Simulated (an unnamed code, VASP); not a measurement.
## One calculation of AlNi3, two programs

```
CELL_PARAMETERS angstrom
3.57257 0.00000 0.00000
0.00000 3.57257 0.00000
0.00000 0.00000 3.57257
ATOMIC_POSITIONS crystal
Al 0.00000 0.00000 0.00000
Ni 0.00000 0.50000 0.50000
Ni 0.50000 0.00000 0.50000
Ni 0.50000 0.50000 0.00000
```

Alike in both runs: task single point; functional r2SCAN; k mesh 12 × 12 × 12; occupations gaussian, width 0.05 eV; collinear spin.

|  | VASP | unnamed code |
| --- | --- | --- |
| version | VASP 6.6.1 | unnamed code |
| potentials or method | VASP PAW PBE potentials, release 64 (Al, Ni) | scalar-relativistic, plane waves, PAW |
| plane-wave cutoff (eV) | 520 | 500 |
| valence electrons in the cell | 33 | 57 |

```tsv
	VASP	unnamed code	unnamed code less VASP
gap on the k mesh at the Fermi level (eV)	none	none	-
pressure (GPa)	-7.0	-7.2	-0.19
net moment per atom (μB)	0.23	0.23	+0.005
size of the moment on the site where the two differ most (μB)	0.35	0.38	+0.032
```

VASP's potentials were made for PBE, not for r2SCAN. Site moments also hang on the region over which each program counts them. A gap of «none» marks a metal or a gap that the smearing closes. VASP's potentials hold 33 valence electrons a cell and the unnamed code's 57, so a difference there can come from the potentials and not from the codes. The unnamed code's warnings: stability check not made.

Cost of the runs:

|  | VASP | unnamed code |
| --- | --- | --- |
| wall time | not given | 96 s |
| run on | 1 core | 2 threads |
| processor | AMD EPYC 7R13 (Zen 3) | AMD EPYC (Zen 3) |
| launch command | `mpirun -np 1 vasp_std > vasp.out` | `dft run input.yaml --threads 2 --pin off --max-ram 5120MiB --backend cpu --events-out ev --progress --plain --runs-dir out` |

Each time is that of a single run on a shared host, so it is rough. A time includes anything else that the run computed. The unnamed code was a development build. These times show the scale of the cost.
